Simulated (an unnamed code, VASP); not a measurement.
# Two plane-wave programs on CsO

```
CELL_PARAMETERS angstrom
-2.05295 3.05425 3.57057
2.05295 -3.05425 3.57057
2.05295 3.05425 -3.57057
ATOMIC_POSITIONS crystal
Cs 0.25000 0.25000 0.00000
Cs 0.75000 0.75000 0.00000
O 0.62000 0.00000 0.62000
O 0.38000 0.00000 0.38000
```

Change from the starting cell: strain -0.050 along x and y, -0.050 along z, atoms carried along.

Alike in both runs: task single point; functional LDA; k mesh 8 × 8 × 8; occupations gaussian, width 0.05 eV; no spin polarisation.

|  | VASP | unnamed code |
| --- | --- | --- |
| version | VASP 6.6.1 | unnamed code |
| potentials or method | VASP PAW LDA potentials, release 64 (Cs_sv, O) | scalar-relativistic, plane waves, PAW |
| plane-wave cutoff (eV) | 520 | 420 |
| valence electrons in the cell | 30 | 30 |

VASP gave:

| Quantity | Value |
| --- | --- |
| gap on the k mesh at the Fermi level (eV) | 1.79 |
| least direct gap on the mesh (eV) | 2.01 |
| pressure (GPa) | 2.9 |
| traceless stress, the component that is largest in VASP (GPa) | 0.45 |
| rms of the force components (eV/Å) | 0.070 |

**Question.** What did the unnamed code give for the same quantities?

**Answer.** gap on the k mesh at the Fermi level (eV): 1.82; least direct gap on the mesh (eV): 2.01; pressure (GPa): 2.2; traceless stress, the component that is largest in VASP (GPa): 0.68; rms of the force components (eV/Å): 0.090.

LDA's correlation is that of Perdew and Zunger in VASP and of Perdew and Wang (1992) in the unnamed code. Atom by atom the forces differ by 0.136 eV/Å (rms over components). One of these differences is far larger than is usual between the two programs; its cause wasn't traced.

Neither program's run includes spin-orbit coupling.

Time and hardware:

- unnamed code: 8.8 s of wall time on 1 thread of an Arm Neoverse V2, started by `dft run input.yaml --threads 1 --pin off --max-ram 2560MiB --backend cpu --events-out ev --progress --plain --runs-dir out`.

Each run was timed once on a host shared with other jobs, which can slow it. A time includes anything else that the run computed. The unnamed code was a development build. These times show the scale of the cost.
